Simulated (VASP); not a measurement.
BAs, 2 atoms in the cell. The cell holds a slab with vacuum, 2 atoms: a = 3.366 Å, b = 3.366 Å, c = 24.600 Å, α = 90.00°, β = 90.00°, γ = 120.00°. 

* Program: VASP 6.6.1
* Task: single point
* Functional: PBE
* Potentials or basis: VASP PAW PBE potentials, release 64 (B, As)
* Cutoff: 420 eV
* k mesh: 9 × 9 × 1
* Occupations: gaussian, width 0.01 eV
* Spin: non-collinear spin, zero start, spin-orbit coupling
* Starting moments: [[0.0, 0.0, 0.0], [0.0, 0.0, 0.0]] μB
* Dipole correction: yes
* Further INCAR settings: ALGO = Normal; EDIFF = 1e-06; NBANDS = 20; NELMDL = -8

Potentials or basis: VASP PAW PBE potentials, release 64 (B, As).

Command:

```console
$ cat potpaw_PBE.64/B/POTCAR potpaw_PBE.64/As/POTCAR > POTCAR
$ mpirun -np 1 vasp_ncl > vasp.out
```

Hardware: 1 thread of Intel(R) Xeon(R) Processor (Emerald Rapids) (shared host).

Estimate the wall time of this run.

Wall time 5.8 min on 1 thread of Intel(R) Xeon(R) Processor (Emerald Rapids), on a shared host, peak memory 0.72 GiB. Counts: scf iterations 26, k points 19.
